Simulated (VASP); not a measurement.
# ThP (Fm-3m) in VASP: single point with LDA

Aim: the single point of ThP with LDA.

Everything below comes from runs of VASP 6.6.1. Logs are shortened: lines on timing, memory, paths and dates and some standing lists are left out, and cuts for length are marked.

## (1) The cell of the first run

It takes space group Fm-3m (No. 225, cubic). The conventional cell has a = 5.824 Å, b = 5.824 Å, c = 5.824 Å, α = 90.00°, β = 90.00°, γ = 90.00°. Th (site symmetry m-3m) has 6 P at 2.91 Å within 3.8 Å. Within 3.8 Å of P (site symmetry m-3m) lie 6 Th at 2.91 Å.

## (2) Single point, LDA

Contents of INCAR:

```
SYSTEM = ThP
ALGO     = Normal         ! electronic algorithm
EDIFF    = 1E-6           ! SCF threshold, eV
ENCUT    = 500            ! plane-wave cutoff, eV
GGA      = CA             ! functional
GGA_COMPAT= .FALSE.      
ISIF     = 2              ! what is computed and relaxed
ISMEAR   = -1             ! smearing method
LASPH    = .TRUE.         ! aspherical terms in the spheres
LCHARG   = .FALSE.        ! write CHGCAR
LMAXMIX  = 6              ! l up to which the mixer works
LREAL    = .FALSE.        ! projectors in reciprocal space
LWAVE    = .FALSE.        ! write WAVECAR
NBANDS   = 16             ! bands
NELM     = 200            ! most SCF steps
PREC     = Accurate       ! precision mode
SIGMA    = 0.1            ! smearing width, eV
```

Contents of KPOINTS:

```
k-points
0
G
  14 14 14
  0 0 0
```

Contents of POSCAR:

```
ThP
1.0
    0.0000000000      2.9120000000      2.9120000000
    2.9120000000      0.0000000000      2.9120000000
    2.9120000000      2.9120000000      0.0000000000
Th P
1 1
Direct
    0.5000000000      0.5000000000      0.5000000000
    0.0000000000      0.0000000000      0.0000000000
```

Potentials or basis: VASP PAW LDA potentials, release 64 (Th, P).

Run with:

```sh
$ cat potpaw_LDA.64/Th/POTCAR potpaw_LDA.64/P/POTCAR > POTCAR
$ mpirun -np 1 vasp_std > vasp.out
```

OUTCAR:

```text
SYSTEM = ThP
   EDIFF = 1E-6
   ENCUT = 500
   GGA = CA
   ISIF = 2
   ISMEAR = -1
   LASPH = .TRUE.
   LREAL = .FALSE.
   NELM = 200
   PREC = Accurate

 ion  position               nearest neighbor table
   1  0.500  0.500  0.500-   2 2.91   2 2.91   2 2.91   2 2.91   2 2.91   2 2.91
   2  0.000  0.000  0.000-   1 2.91   1 2.91   1 2.91   1 2.91   1 2.91   1 2.91

  LATTYP: Found a face centered cubic cell.
 ALAT       =     5.8240000000

  Lattice vectors:

 A1 = (   0.0000000000,   2.9120000000,   2.9120000000)
 A2 = (   2.9120000000,   0.0000000000,   2.9120000000)
 A3 = (   2.9120000000,   2.9120000000,   0.0000000000)

Analysis of symmetry for initial positions (statically):
=====================================================================
 Subroutine PRICEL returns:
 Original cell was already a primitive cell.

 Routine SETGRP: Setting up the symmetry group for a
 face centered cubic supercell.

 Subroutine GETGRP returns: Found 48 space group operations
 (whereof 48 operations were pure point group operations)
 out of a pool of 48 trial point group operations.

The static configuration has the point symmetry O_h .

Analysis of symmetry for dynamics (positions and initial velocities):
=====================================================================
 Subroutine PRICEL returns:
 Original cell was already a primitive cell.

 Routine SETGRP: Setting up the symmetry group for a
 face centered cubic supercell.

 Subroutine GETGRP returns: Found 48 space group operations
 (whereof 48 operations were pure point group operations)
 out of a pool of 48 trial point group operations.

The dynamic configuration has the point symmetry O_h .

 Subroutine INISYM returns: Found 48 space group operations
 (whereof 48 operations are pure point group operations),
 and found     1 'primitive' translations

----------------------------------------------------------------------------------------

                                     Primitive cell

  volume of cell :      49.3860

  direct lattice vectors                    reciprocal lattice vectors
     0.000000000  2.912000000  2.912000000    -0.171703297  0.171703297  0.171703297
     2.912000000  0.000000000  2.912000000     0.171703297 -0.171703297  0.171703297
     2.912000000  2.912000000  0.000000000     0.171703297  0.171703297 -0.171703297

  length of vectors
     4.118189894  4.118189894  4.118189894     0.297398834  0.297398834  0.297398834

  position of ions in fractional coordinates (direct lattice)
     0.500000000  0.500000000  0.500000000
     0.000000000  0.000000000  0.000000000

  ion indices of the primitive-cell ions
   primitive index   ion index
                 1           1
                 2           2

----------------------------------------------------------------------------------------

 KPOINTS: k-points

Automatic generation of k-mesh.
 Grid dimensions read from file:
 generate k-points for:   14   14   14

 Generating k-lattice:

  Cartesian coordinates                     Fractional coordinates (reciprocal lattice)
    -0.012264521  0.012264521  0.012264521     0.071428571  0.000000000  0.000000000
     0.012264521 -0.012264521  0.012264521     0.000000000  0.071428571  0.000000000
     0.012264521  0.012264521 -0.012264521     0.000000000  0.000000000  0.071428571

  Length of vectors
     0.021242774  0.021242774  0.021242774

  Shift w.r.t. Gamma in fractional coordinates (k-lattice)
     0.000000000  0.000000000  0.000000000

 Subroutine IBZKPT returns following result:
 ===========================================

 Found    104 irreducible k-points:

 Following reciprocal coordinates:
            Coordinates               Weight
  0.000000  0.000000  0.000000      1.000000
  0.071429  0.000000  0.000000      8.000000
  0.142857  0.000000  0.000000      8.000000
  0.214286  0.000000  0.000000      8.000000
  0.285714  0.000000  0.000000      8.000000
  0.357143  0.000000  0.000000      8.000000
[... 16 lines left out ...]
  0.214286  0.142857  0.000000     24.000000
  0.285714  0.142857  0.000000     24.000000
 [... further k-points ...]
   k-points           NKPTS =    104   k-points in BZ     NKDIM =    104   number of bands    NBANDS=     16
   number of dos      NEDOS =    301   number of ions     NIONS =      2
   total plane-waves  NPLWV =  27000
   dimension x,y,z NGX =    30 NGY =   30 NGZ =   30
   dimension x,y,z NGXF=    60 NGYF=   60 NGZF=   60
   ions per type =               1   1
   NGX,Y,Z   is equivalent  to a cutoff of  12.11, 12.11, 12.11 a.u.
   NGXF,Y,Z  is equivalent  to a cutoff of  24.22, 24.22, 24.22 a.u.
 SYSTEM =  ThP
   PREC   = accura    normal or accurate (medium, high low for compatibility)
   ISTART =      0    job   : 0-new  1-cont  2-samecut
   ICHARG =      2    charge: 1-file 2-atom 10-const
   ISPIN  =      1    spin polarized calculation?
   LNONCOLLINEAR =      F non collinear calculations
   LSORBIT =      F    spin-orbit coupling
   LASPH  =      T    aspherical Exc in radial PAW
   ENCUT  =  500.0 eV  36.75 Ry    6.06 a.u.   7.51  7.51  7.51*2*pi/ulx,y,z
   NELM   =    200;   NELMIN=  2; NELMDL= -5     # of ELM steps
   EDIFF  = 0.1E-05   stopping-criterion for ELM
   LREAL  =      F    real-space projection
   EDIFFG = 0.1E-04   stopping-criterion for IOM
   NSW    =      0    number of steps for IOM
   IBRION =     -1    ionic relax: 0-MD 1-quasi-New 2-CG
   NFREE  =      0    steps in history (QN), initial steepest desc. (CG)
   ISIF   =      2    stress and relaxation
   ISYM   =      2    0-nonsym 1-usesym 2-fastsym
   POTIM  = 0.5000    time-step for ionic-motion
   TEBEG  =    0.0;   TEEND  =   0.0 temperature during run
   PSTRESS=    0.0 pullay stress
   NELECT =      17.0000    total number of electrons
   NUPDOWN=      -1.0000    fix difference up-down
   EMIN   =  10.00;   EMAX   =-10.00  energy-range for DOS
   EFERMI =   0.00;   METHOD = LEGACY
   ISMEAR =    -1;   SIGMA  =   0.10  broadening in eV -4-tet -1-fermi 0-gaus
   EFERMI_NEDOS =   21; number of points for ismear=-14 and -15
   IALGO  =     38    algorithm
   IMIX   =      4    mixing-type and parameters
     AMIX     =   0.40;   BMIX     =  1.00
     AMIX_MAG =   1.60;   BMIX_MAG =  1.00
  volume/ion in A,a.u.               =      24.69       166.64
  Fermi-wavevector in a.u.,A,eV,Ry     =   1.147334  2.168146 17.910366  1.316375
  Thomas-Fermi vector in A             =   2.284014
   LORBIT       =      0    0 simple, 1 ext, 2 COOP (PROOUT), +10 PAW based schemes
   GGA     = CA    functional components
   LHFCALC =     F    Hartree Fock is set to
   AEXX    =    0.0000 exact exchange contribution
   IVDW    =     0    specifies the selected vdW correction
   LEPSILON=     F    determine dielectric tensor
   LRPA    =     F    only Hartree local field effects (RPA)
 non-spin polarized calculation
  energy-cutoff  :      500.00
  volume of cell :       49.39
 maximum number of plane-waves:      1275
   NGX = 15   NGY = 15   NGZ = 15

 number of electron      16.9999999 magnetization

 Free energy of the ion-electron system (eV)
  ---------------------------------------------------
  ext. energy  EPLUGINS =         0.00000000
  ---------------------------------------------------
  free energy    TOTEN  =       -17.36877124 eV

  energy without entropy =      -17.32975507  energy(sigma->0) =      -17.34926316

 E-fermi :   7.3844     XC(G=0): -10.8289

 val. band max:        7.3819758017   @ k =  -0.1429   0.0714   0.0000
 cond. band min:       7.3905799187   @ k =  -0.4286   0.2857   0.0714
 fundamental gap:      0.0086041169
 Fermi energy:         7.3843617409

 k-point     1 :       0.0000    0.0000    0.0000
  band No.  band energies     occupation
      1     -32.0124      2.00000
      2      -9.7645      2.00000
      3      -9.7645      2.00000
      4      -9.7645      2.00000
      5      -3.5864      2.00000
      6       5.7754      2.00000
[... 8 lines left out ...]
     15      10.1593      0.00000
     16      10.3202      0.00000

 k-point     2 :       0.0714    0.0000    0.0000
  band No.  band energies     occupation
      1     -32.0102      2.00000
      2      -9.8292      2.00000
      3      -9.7687      2.00000
      4      -9.7687      2.00000
      5      -3.4762      2.00000
      6       5.5112      2.00000
[... 8 lines left out ...]
     15      10.1612      0.00000
     16      10.1826      0.00000

 k-point     3 :       0.1429    0.0000    0.0000
  band No.  band energies     occupation
      1     -32.0042      2.00000
      2     -10.0012      2.00000
      3      -9.7805      2.00000
      4      -9.7805      2.00000
      5      -3.1716      2.00000
      6       4.8931      2.00000
[... 8 lines left out ...]
     15      10.1666      0.00000
     16      10.2553      0.00000

 k-point     4 :       0.2143    0.0000    0.0000
  band No.  band energies     occupation
      1     -31.9955      2.00000
      2     -10.2300      2.00000
      3      -9.7974      2.00000
      4      -9.7974      2.00000
      5      -2.7354      2.00000
      6       4.1631      2.00000
[... 8 lines left out ...]
     15      10.1744      0.00000
     16      10.3827      0.00000
[... 324 lines left out ...]
 k-point    22 :       0.1429    0.1429    0.0000
  band No.  band energies     occupation
      1     -32.0015      2.00000
      2      -9.9891      2.00000
      3      -9.8261      2.00000
      4      -9.8261      2.00000
      5      -3.0942      2.00000
      6       4.2910      2.00000
[... 8 lines left out ...]
     15      10.1818      0.00000
     16      10.2843      0.00000

 k-point    23 :       0.2143    0.1429    0.0000
  band No.  band energies     occupation
      1     -31.9950      2.00000
      2     -10.1314      2.00000
      3      -9.8546      2.00000
      4      -9.8440      2.00000
      5      -2.8421      2.00000
      6       3.8941      2.00000
[... 8 lines left out ...]
     15      10.1807      0.00000
     16      10.3708      0.00000

 k-point    24 :       0.2857    0.1429    0.0000
  band No.  band energies     occupation
      1     -31.9865      2.00000
      2     -10.3207      2.00000
      3      -9.8796      2.00000
      4      -9.8626      2.00000
      5      -2.5142      2.00000
      6       3.5513      2.00000
[... 8 lines left out ...]
     15      10.1656      0.00000
     16      10.4955      0.00000

 [... further k-points ...]

------------------------ aborting loop because EDIFF is reached ----------------------------------------

  FORCE on cell =-STRESS in cart. coord.  units (eV):
  Direction    XX          YY          ZZ          XY          YZ          ZX
  --------------------------------------------------------------------------------------
  -------------------------------------------------------------------------------------
  Total       -0.8402797     -0.8402797     -0.8402797      0.0000000      0.0000000      0.0000000
  in kB      -27.2602823    -27.2602823    -27.2602823      0.0000000      0.0000000      0.0000000
  external PRESSURE =     -27.2602823 kB  Pullay stress =       0.0000000 kB

 VOLUME and BASIS-vectors are now :
 -----------------------------------------------------------------------------
  energy-cutoff  :      500.00
  volume of cell :       49.39
      direct lattice vectors                 reciprocal lattice vectors
     0.000000000  2.912000000  2.912000000    -0.171703297  0.171703297  0.171703297
     2.912000000  0.000000000  2.912000000     0.171703297 -0.171703297  0.171703297
     2.912000000  2.912000000  0.000000000     0.171703297  0.171703297 -0.171703297

 POSITION                                       TOTAL-FORCE (eV/Angst)
 -----------------------------------------------------------------------------------
      2.91200      2.91200      2.91200        -0.000000     -0.000000      0.000000
      0.00000      0.00000      0.00000         0.000000      0.000000     -0.000000
 -----------------------------------------------------------------------------------
    total drift:                               -0.000000     -0.000000      0.000000

  FREE ENERGIE OF THE ION-ELECTRON SYSTEM (eV)
  ---------------------------------------------------
  free  energy   TOTEN  =       -17.3687712402 eV

  energy  without entropy=      -17.3297550714  energy(sigma->0) =      -17.34926316
```

Wall time 79 s (1 thread of AMD EPYC 7R13 (Zen 3), shared host); peak memory 0.2 GiB.

What came out:

| Item | Value |
| --- | --- |
| Free energy | -17.3688 eV |
| Pressure | -2.7 GPa |
| Band gap on the k mesh | zero (an odd number of electrons rules out a gap without spin polarisation) |

Levels at points of the mesh, in eV from the Fermi level:
| k point | band 5 | band 6 | band 7 | band 8 | band 9 | band 10 | band 11 | band 12 | band 13 | band 14 |
| --- | --- | --- | --- | --- | --- | --- | --- | --- | --- | --- |
| (0.00, 0.00, 0.00) | -10.97 | -1.61 | -1.61 | -1.61 | 0.16 | 0.16 | 0.16 | 1.25 | 1.30 | 1.30 |
| (0.50, 0.00, 0.00) | -8.66 | -5.14 | -3.39 | -3.39 | 1.04 | 1.58 | 1.58 | 2.34 | 2.34 | 2.65 |
| (0.50, 0.50, 0.00) | -10.42 | -2.05 | -1.73 | -1.48 | -1.48 | 1.96 | 2.04 | 2.26 | 2.26 | 2.59 |

Caveat: spin-orbit coupling is left out, which moves the levels of the heavy elements; an odd number of electrons without spin polarisation forces a metal; a magnetic or distorted state may lie lower.
